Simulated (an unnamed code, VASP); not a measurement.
Two plane-wave programs on Sn3TeO2

The input INCAR:

```
PREC = Accurate
ENCUT = 600
EDIFF = 1E-6
ISMEAR = 0
SIGMA = 0.1
LREAL = False
LASPH = True
NELM = 60
ALGO = Fast
ISIF = 3
LWAVE = False
LCHARG = False
GGA = PE
IBRION = 2
NSW = 90
EDIFFG = -0.04
```

File KPOINTS:

```
Automatic mesh
0
Gamma
  6 6 4
```

The input POSCAR:

```
Sn3TeO2
1.0
    4.8510678386      0.0000000000      0.0000000000
   -2.4255339193      4.2011479837      0.0000000000
    0.0000000000      0.0000000000      6.3930904812
Sn Te O
3 1 2
Direct
    0.0000000000      0.0000000000      0.5000000000
    0.3333333333      0.6666666667      0.0000000000
    0.3333333333      0.6666666667      0.5000000000
    0.0000000000      0.0000000000      0.0000000000
    0.6666666667      0.3333333333      0.2772415464
    0.6666666667      0.3333333333      0.7227584536
```

Input for the unnamed code:

```yaml
crystal:
  lattice:
    - [4.8510678386, 0.0, 0.0]
    - [-2.4255339193, 4.2011479837, 0.0]
    - [0.0, 0.0, 6.3930904812]
  atoms:
    - { symbol: Sn, position: [0.0, 0.0, 0.5] }
    - { symbol: Sn, position: [0.3333333333, 0.6666666667, 0.0] }
    - { symbol: Sn, position: [0.3333333333, 0.6666666667, 0.5] }
    - { symbol: Te, position: [0.0, 0.0, 0.0] }
    - { symbol: O, position: [0.6666666667, 0.3333333333, 0.2772415464] }
    - { symbol: O, position: [0.6666666667, 0.3333333333, 0.7227584536] }
basis:
  ecutwfc: 420
kpoints:
  mp_grid: { grid: [6, 6, 4] }
hamiltonian:
  xc: pbe
scf:
  occupations: { method: gaussian, width: 0.1 }
  lower_state_search: "off"
output:
  forces: true
  stress: true
  eigenvalues: true
relax:
  adjacent_minimum: "off"
  f_tol: 0.04
  max_steps: 70
  cell: { stress_tol: 0.4 }
```

Change from the starting cell: species swapped into the Ce2CoSi3 type (P-6m2, No. 187).

Alike in both runs: task relaxation of cell and atoms; functional PBE; k mesh 6 × 6 × 4; occupations gaussian, width 0.1 eV; no spin polarisation.

|  | VASP | unnamed code |
| --- | --- | --- |
| version | VASP 6.6.1 | unnamed code |
| potentials or method | VASP PAW PBE potentials, release 64 (Sn_d, Te, O) | scalar-relativistic, plane waves, PAW |
| plane-wave cutoff (eV) | 600 | 420 |
| valence electrons in the cell | 60 | 70 |

|  | VASP | unnamed code | unnamed code less VASP |
| --- | --- | --- | --- |
| gap on the k mesh at the Fermi level, each at its own relaxed structure (eV) | none | none | - |
| relaxed volume (Å³/atom) | 21.39 | 24.76 | +3.367 |
| relaxed length of the cell vector where the two differ most in proportion (Å) | 4.859 | 5.185 | +0.3261 |

A gap of «none» marks a metal or a gap that the smearing closes. VASP's potentials hold 60 valence electrons a cell and the unnamed code's 70, so a difference there can come from the potentials and not from the codes.

Spin-orbit coupling is off throughout.

Time and hardware:

|  | unnamed code | VASP |
| --- | --- | --- |
| wall time | 156 s | not given |
| run on | 1 thread | 1 core |
| processor | Arm Neoverse V2 | virtual AMD Turin |
| launch command | `dft run input.yaml --threads 1 --pin off --max-ram 2560MiB --backend cpu --events-out ev --progress --plain --runs-dir out` | `mpirun -np 1 vasp_std > vasp.out` |

Each run was timed once on a shared host, so it is rough. The unnamed code's time covers its whole relaxation, of 14 steps. The unnamed code was a development build.
